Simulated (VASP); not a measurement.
# BN (Cmcm) in VASP: a series of runs

BN is run at these levels: PBE; tasks: single point.

Program: VASP 6.6.1. These are calculated values, not measurements. Logs are shortened: lines on timing, memory, paths and dates and some standing lists are left out, and cuts for length are marked.

## (1) The cell of the first run

The typed cell holds 36 atoms: a = 7.465 Å, b = 7.465 Å, c = 6.495 Å, α = 90.00°, β = 90.00°, γ = 120.00°.

## (2) Single point, PBE

Contents of INCAR:

```
PREC = Accurate
ENCUT = 700
EDIFF = 1E-6
ISMEAR = -1
SIGMA = 0.01
LREAL = Auto
LASPH = T
NELM = 120
ALGO = Normal
ISIF = 2
LWAVE = F
LCHARG = F
GGA = PE
NBANDS = 96
GGA_COMPAT = F
ISYM = -1
```

Contents of KPOINTS:

```
explicit points
1
Reciprocal
  0.25000000   0.25000000   0.25000000 1
```

Contents of POSCAR:

```
BN
1.0
    7.4650312800      0.0000000000      0.0000000000
   -3.7325156400      6.4649067300      0.0000000000
    0.0000000000      0.0000000000      6.4954828800
B N
18 18
Direct
    0.1111968464      0.2221364869      0.2500000000
    0.2221364869      0.1111968464      0.7500000000
    0.1111968464      0.5554698202      0.2500000000
    0.2221364869      0.4445301798      0.7500000000
    0.1111968464      0.8888031536      0.2500000000
    0.2221364869      0.7778635131      0.7500000000
    0.4445301798      0.2221364869      0.2500000000
    0.5554698202      0.1111968464      0.7500000000
    0.4445301798      0.5554698202      0.2500000000
    0.5554698202      0.4445301798      0.7500000000
    0.4445301798      0.8888031536      0.2500000000
    0.5554698202      0.7778635131      0.7500000000
    0.7778635131      0.2221364869      0.2500000000
    0.8888031536      0.1111968464      0.7500000000
    0.7778635131      0.5554698202      0.2500000000
    0.8888031536      0.4445301798      0.7500000000
    0.7778635131      0.8888031536      0.2500000000
    0.8888031536      0.7778635131      0.7500000000
    0.1114069253      0.2219264080      0.7500000000
    0.2219264080      0.1114069253      0.2500000000
    0.1114069253      0.5552597414      0.7500000000
    0.2219264080      0.4447402586      0.2500000000
    0.1114069253      0.8885930747      0.7500000000
    0.2219264080      0.7780735920      0.2500000000
    0.4447402586      0.2219264080      0.7500000000
    0.5552597414      0.1114069253      0.2500000000
    0.4447402586      0.5552597414      0.7500000000
    0.5552597414      0.4447402586      0.2500000000
    0.4447402586      0.8885930747      0.7500000000
    0.5552597414      0.7780735920      0.2500000000
    0.7780735920      0.2219264080      0.7500000000
    0.8885930747      0.1114069253      0.2500000000
    0.7780735920      0.5552597414      0.7500000000
    0.8885930747      0.4447402586      0.2500000000
    0.7780735920      0.8885930747      0.7500000000
    0.8885930747      0.7780735920      0.2500000000
```

Potentials or basis: VASP PAW PBE potentials, release 64 (B, N).

Launch:

```sh
$ cat potpaw_PBE.64/B/POTCAR potpaw_PBE.64/N/POTCAR > POTCAR
$ mpirun -np 1 vasp_std > vasp.out
```

OUTCAR:

```text
PREC = Accurate
   ENCUT = 700
   EDIFF = 1E-6
   ISMEAR = -1
   LREAL = Auto
   LASPH = T
   NELM = 120
   ISIF = 2
   GGA = PE
   ISYM = -1

 ion  position               nearest neighbor table
   1  0.111  0.222  0.250-  20 1.43  32 1.44  22 1.44
   2  0.222  0.111  0.750-  19 1.43  25 1.44  23 1.44
   3  0.111  0.555  0.250-  22 1.43  34 1.44  24 1.44
   4  0.222  0.445  0.750-  21 1.43  27 1.44  19 1.44
   5  0.111  0.889  0.250-  24 1.43  36 1.44  20 1.44
   6  0.222  0.778  0.750-  23 1.43  29 1.44  21 1.44
[... 28 lines left out ...]
  35  0.778  0.889  0.750-  18 1.43  14 1.44  12 1.44
  36  0.889  0.778  0.250-  17 1.43   5 1.44  15 1.44

IMPORTANT INFORMATION: All symmetrisations will be switched off!
NOSYMM: (Re-)initialisation of all symmetry stuff for point group C_1.

----------------------------------------------------------------------------------------

                                     Primitive cell

  volume of cell :     313.4768

  direct lattice vectors                    reciprocal lattice vectors
     7.465031280  0.000000000  0.000000000     0.133957912  0.077340636  0.000000000
    -3.732515640  6.464906730  0.000000000     0.000000000  0.154681273  0.000000000
     0.000000000  0.000000000  6.495482880     0.000000000  0.000000000  0.153953142

  length of vectors
     7.465031280  7.465031281  6.495482880     0.154681273  0.154681273  0.153953142

  position of ions in fractional coordinates (direct lattice)
     0.111196846  0.222136487  0.250000000
     0.222136487  0.111196846  0.750000000
     0.111196846  0.555469820  0.250000000
     0.222136487  0.444530180  0.750000000
     0.111196846  0.888803154  0.250000000
     0.222136487  0.777863513  0.750000000
[... 28 lines left out ...]
     0.778073592  0.888593075  0.750000000
     0.888593075  0.778073592  0.250000000

  ion indices of the primitive-cell ions
   primitive index   ion index
                 1           1
                 2           2
                 3           3
                 4           4
                 5           5
                 6           6
[... 28 lines left out ...]
                35          35
                36          36

----------------------------------------------------------------------------------------

 KPOINTS: explicit points

Read explicit list of k-points.

 Found      1 k-points:

 Following reciprocal coordinates:
            Coordinates               Weight
  0.250000  0.250000  0.250000      1.000000
   k-points           NKPTS =      1   k-points in BZ     NKDIM =      1   number of bands    NBANDS=     96
   number of dos      NEDOS =    301   number of ions     NIONS =     36
   total plane-waves  NPLWV = 229376
   dimension x,y,z NGX =    64 NGY =   64 NGZ =   56
   dimension x,y,z NGXF=   128 NGYF=  128 NGZF=  112
   ions per type =              18  18
   NGX,Y,Z   is equivalent  to a cutoff of  14.25, 14.25, 14.33 a.u.
   NGXF,Y,Z  is equivalent  to a cutoff of  28.51, 28.51, 28.67 a.u.
 SYSTEM =  unknown system
   PREC   = accura    normal or accurate (medium, high low for compatibility)
   ISTART =      0    job   : 0-new  1-cont  2-samecut
   ICHARG =      2    charge: 1-file 2-atom 10-const
   ISPIN  =      1    spin polarized calculation?
   LNONCOLLINEAR =      F non collinear calculations
   LSORBIT =      F    spin-orbit coupling
   LASPH  =      T    aspherical Exc in radial PAW
   ENCUT  =  700.0 eV  51.45 Ry    7.17 a.u.  16.10 16.10 14.01*2*pi/ulx,y,z
   NELM   =    120;   NELMIN=  2; NELMDL= -5     # of ELM steps
   EDIFF  = 0.1E-05   stopping-criterion for ELM
   LREAL  =      T    real-space projection
   EDIFFG = 0.1E-04   stopping-criterion for IOM
   NSW    =      0    number of steps for IOM
   IBRION =     -1    ionic relax: 0-MD 1-quasi-New 2-CG
   NFREE  =      0    steps in history (QN), initial steepest desc. (CG)
   ISIF   =      2    stress and relaxation
   ISYM   =     -1    0-nonsym 1-usesym 2-fastsym
   POTIM  = 0.5000    time-step for ionic-motion
   TEBEG  =    0.0;   TEEND  =   0.0 temperature during run
   PSTRESS=    0.0 pullay stress
   NELECT =     144.0000    total number of electrons
   NUPDOWN=      -1.0000    fix difference up-down
   EMIN   =  10.00;   EMAX   =-10.00  energy-range for DOS
   EFERMI =   0.00;   METHOD = LEGACY
   ISMEAR =    -1;   SIGMA  =   0.01  broadening in eV -4-tet -1-fermi 0-gaus
   EFERMI_NEDOS =   21; number of points for ismear=-14 and -15
   IALGO  =     38    algorithm
   IMIX   =      4    mixing-type and parameters
     AMIX     =   0.40;   BMIX     =  1.00
     AMIX_MAG =   1.60;   BMIX_MAG =  1.00
  volume/ion in A,a.u.               =       8.71        58.76
  Fermi-wavevector in a.u.,A,eV,Ry     =   1.263166  2.387038 21.709310  1.595589
  Thomas-Fermi vector in A             =   2.396537
   LORBIT       =      0    0 simple, 1 ext, 2 COOP (PROOUT), +10 PAW based schemes
   GGA     = PE    functional components
   LHFCALC =     F    Hartree Fock is set to
   AEXX    =    0.0000 exact exchange contribution
   IVDW    =     0    specifies the selected vdW correction
   LEPSILON=     F    determine dielectric tensor
   LRPA    =     F    only Hartree local field effects (RPA)
 non-spin polarized calculation
  energy-cutoff  :      700.00
  volume of cell :      313.48
 maximum number of plane-waves:     13214
 NGX is ok and might be reduce to    64

 number of electron     144.0000012 magnetization

 Free energy of the ion-electron system (eV)
  ---------------------------------------------------
  ext. energy  EPLUGINS =         0.00000000
  ---------------------------------------------------
  free energy    TOTEN  =      -316.70695415 eV

  energy without entropy =     -316.70695415  energy(sigma->0) =     -316.70695415

 E-fermi :   2.5749     XC(G=0): -10.2550

 val. band max:        2.2874685325   @ k =   0.2500   0.2500   0.2500
 cond. band min:       7.0828765577   @ k =   0.2500   0.2500   0.2500
 fundamental gap:      4.7954080252
 Fermi energy:         2.5749174248

 k-point     1 :       0.2500    0.2500    0.2500
  band No.  band energies     occupation
      1     -14.9518      2.00000
      2     -14.7193      2.00000
      3     -14.4254      2.00000
      4     -14.4254      2.00000
      5     -14.2086      2.00000
      6     -14.2086      2.00000
[... 76 lines left out ...]
     83       9.3381      0.00000
     84       9.7140      0.00000
 [bands above 84 left out]

------------------------ aborting loop because EDIFF is reached ----------------------------------------

  FORCE on cell =-STRESS in cart. coord.  units (eV):
  Direction    XX          YY          ZZ          XY          YZ          ZX
  --------------------------------------------------------------------------------------
  -------------------------------------------------------------------------------------
  Total       21.7317704     22.0531883      6.8765263      0.2784147     -0.1076547     -0.0621490
  in kB      111.0709157    112.7136804     35.1458744      1.4229756     -0.5502221     -0.3176431
  external PRESSURE =      86.3101568 kB  Pullay stress =       0.0000000 kB

 VOLUME and BASIS-vectors are now :
 -----------------------------------------------------------------------------
  energy-cutoff  :      700.00
  volume of cell :      313.48
      direct lattice vectors                 reciprocal lattice vectors
     7.465031280  0.000000000  0.000000000     0.133957912  0.077340636  0.000000000
    -3.732515640  6.464906730  0.000000000     0.000000000  0.154681273  0.000000000
     0.000000000  0.000000000  6.495482880     0.000000000  0.000000000  0.153953142

 POSITION                                       TOTAL-FORCE (eV/Angst)
 -----------------------------------------------------------------------------------
      0.00096      1.43609      1.62387        -0.000788     -0.001931      0.000001
      1.24321      0.71888      4.87161        -0.001270     -0.001636      0.000002
     -1.24321      3.59106      1.62387        -0.000948     -0.000341     -0.000001
     -0.00096      2.87385      4.87161         0.000013     -0.001021     -0.000001
     -2.48738      5.74603      1.62387        -0.002124      0.001231     -0.000001
     -1.24513      5.02882      4.87161        -0.000936      0.000531     -0.000001
[... 28 lines left out ...]
      2.49166      5.74467      4.87161         0.002672      0.002423     -0.000006
      3.72920      5.03017      1.62387         0.000754      0.003515      0.000000
 -----------------------------------------------------------------------------------
    total drift:                               -0.000000      0.000011     -0.000002

  FREE ENERGIE OF THE ION-ELECTRON SYSTEM (eV)
  ---------------------------------------------------
  free  energy   TOTEN  =      -316.7069541511 eV

  energy  without entropy=     -316.7069541511  energy(sigma->0) =     -316.70695415
```

OSZICAR:

```text
N       E                     dE             d eps       ncg     rms          rms(c)
DAV:   1     0.915407139083E+03    0.91541E+03   -0.88032E+04   192   0.180E+03
DAV:   2    -0.269228066481E+03   -0.11846E+04   -0.11218E+04   232   0.409E+02
DAV:   3    -0.347982671237E+03   -0.78755E+02   -0.78045E+02   232   0.118E+02
DAV:   4    -0.349473443014E+03   -0.14908E+01   -0.14873E+01   232   0.164E+01
DAV:   5    -0.349507131877E+03   -0.33689E-01   -0.33667E-01   232   0.230E+00    0.341E+01
DAV:   6    -0.320056065312E+03    0.29451E+02   -0.80599E+01   224   0.298E+01    0.152E+01
DAV:   7    -0.317436050148E+03    0.26200E+01   -0.50034E+00   224   0.840E+00    0.945E+00
DAV:   8    -0.316736937305E+03    0.69911E+00   -0.28025E+00   216   0.486E+00    0.135E+00
DAV:   9    -0.316697980846E+03    0.38956E-01   -0.15154E-01   216   0.138E+00    0.556E-01
DAV:  10    -0.316706183245E+03   -0.82024E-02   -0.12262E-02   216   0.356E-01    0.133E-01
DAV:  11    -0.316706893298E+03   -0.71005E-03   -0.18800E-03   224   0.150E-01    0.712E-02
DAV:  12    -0.316706947427E+03   -0.54129E-04   -0.31020E-04   216   0.593E-02    0.217E-02
DAV:  13    -0.316706953837E+03   -0.64107E-05   -0.18591E-05   240   0.157E-02    0.653E-03
DAV:  14    -0.316706954151E+03   -0.31382E-06   -0.35483E-06   192   0.654E-03
   1 F= -.31670695E+03 E0= -.31670695E+03  d E =-.195237E-12
```

Run time: 2.5 min. Hardware: 1 thread of Intel Xeon 8259CL, shared host; peak memory 0.48 GiB.

Results:

```yaml
Free_energy: -316.7070 eV
Pressure: 8.6 GPa
Largest_force: 0.004 eV/Å
Band_gap_on_the_k_mesh: 4.80 eV
```

Forces in eV/Å, atoms in the order of the input:
```
B   -0.001 -0.002  0.000
B   -0.001 -0.002  0.000
B   -0.001  0.000  0.000
B    0.000 -0.001  0.000
B   -0.002  0.001  0.000
B   -0.001  0.001  0.000
B   -0.001 -0.001  0.000
B    0.000 -0.001  0.000
B    0.000  0.000  0.000
B    0.000  0.000  0.000
B    0.000  0.001  0.000
B    0.001  0.000  0.000
B    0.001 -0.001  0.000
B    0.002 -0.001  0.000
B    0.000  0.001  0.000
B    0.001  0.000  0.000
B    0.001  0.002  0.000
B    0.001  0.002  0.000
N   -0.001 -0.004  0.000
N   -0.003 -0.002  0.000
N   -0.002 -0.001  0.000
N   -0.001  0.000  0.000
N   -0.002  0.001  0.000
N    0.000  0.000  0.000
N    0.000 -0.001  0.000
N    0.000 -0.002  0.000
N    0.001 -0.001  0.000
N   -0.001  0.001  0.000
N    0.000  0.002  0.000
N    0.000  0.001  0.000
N    0.000  0.000  0.000
N    0.002 -0.001  0.000
N    0.001  0.000  0.000
N    0.002  0.001  0.000
N    0.003  0.002  0.000
N    0.001  0.004  0.000
```

Caveat: the stress differs along the axes, from 4 to 11 GPa; a shifted mesh leaves out Γ, where band edges can lie; this functional lacks dispersion, which binds layers or chains, so the pressure and a relaxed spacing across them are unreliable. A k mesh can miss the band edges.

[end of part 1 of 2]
